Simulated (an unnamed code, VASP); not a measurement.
# Two plane-wave programs on Mg2C

INCAR

```
  PREC = Accurate
  ENCUT = 600
  EDIFF = 1E-6
  ISMEAR = -1
  SIGMA = 0.02
  LREAL = F
  LASPH = T
  NELM = 120
  ALGO = Normal
  ISIF = 2
  LWAVE = F
  LCHARG = F
  GGA = PE
  NBANDS = 11
  GGA_COMPAT = F
```

The input KPOINTS:

```
regular mesh
0
Gamma
  8 8 8
```

Contents of POSCAR:

```
Mg2C
1.0
    0.0000000000      2.7375098464      2.7118379467
    2.7375098464      0.0000000000      2.7118379467
    2.7375098464      2.7375098464      0.0000000000
C Mg
1 2
Direct
    0.0000000000      0.0000000000      0.0000000000
    0.2500000000      0.2500000000      0.2500000000
    0.7500000000      0.7500000000      0.7500000000
```

Input for the unnamed code:

```yaml
crystal:
  lattice:
    - [0.0, 2.7375098464, 2.7118379467]
    - [2.7375098464, 0.0, 2.7118379467]
    - [2.7375098464, 2.7375098464, 0.0]
  atoms:
    - { symbol: C, position: [0.0, 0.0, 0.0] }
    - { symbol: Mg, position: [0.25, 0.25, 0.25] }
    - { symbol: Mg, position: [0.75, 0.75, 0.75] }
kpoints:
  mp_grid: { grid: [8, 8, 8] }
  band_path:
    path:
      - [0.0, 0.0, 0.0]
      - [0.5, 0.0, 0.5]
      - [0.625, 0.25, 0.625]
      - [0.375, 0.375, 0.75]
      - [0.5, 0.5, 0.5]
      - [0.5, 0.25, 0.75]
      - [0.5, 0.5, 0.0]
    npoints: 1
hamiltonian:
  xc: pbe
scf:
  occupations: { method: fermi_dirac, width: 0.02 }
  n_extra_bands: 4
output:
  forces: true
  stress: true
  eigenvalues: true
```

Change from the starting cell: epitaxial_xy strain +1.0%.

Alike in both runs: task single point; functional PBE; k mesh 8 × 8 × 8; occupations fermi-dirac, width 0.02 eV; no spin polarisation.

```csv
,VASP,unnamed code
version,VASP 6.6.1,unnamed code
potentials or method,"VASP PAW PBE potentials, release 64 (C, Mg)","plane waves, PAW"
plane-wave cutoff (eV),600,420
valence electrons in the cell,8,24
```

|  | VASP | unnamed code | unnamed code less VASP |
| --- | --- | --- | --- |
| pressure (GPa) | -0.1 | 0.1 | +0.24 |
| traceless stress, the component that is largest in VASP (GPa) | 1.75 | 1.73 | -0.011 |

VASP's potentials hold 8 valence electrons a cell and the unnamed code's 24, so a difference there can come from the potentials and not from the codes.

Cost of the runs:

- unnamed code: 4 s of wall time on 4 threads (processor not recorded), started by `dft run input.yaml --threads 4 --pin off --max-ram 3686MiB --backend cpu --events-out ev --progress --plain --runs-dir out`.

Each time is that of a single run on a shared host, so it is rough. A time includes anything else that the run computed. The unnamed code was a development build. These times show the scale of the cost.
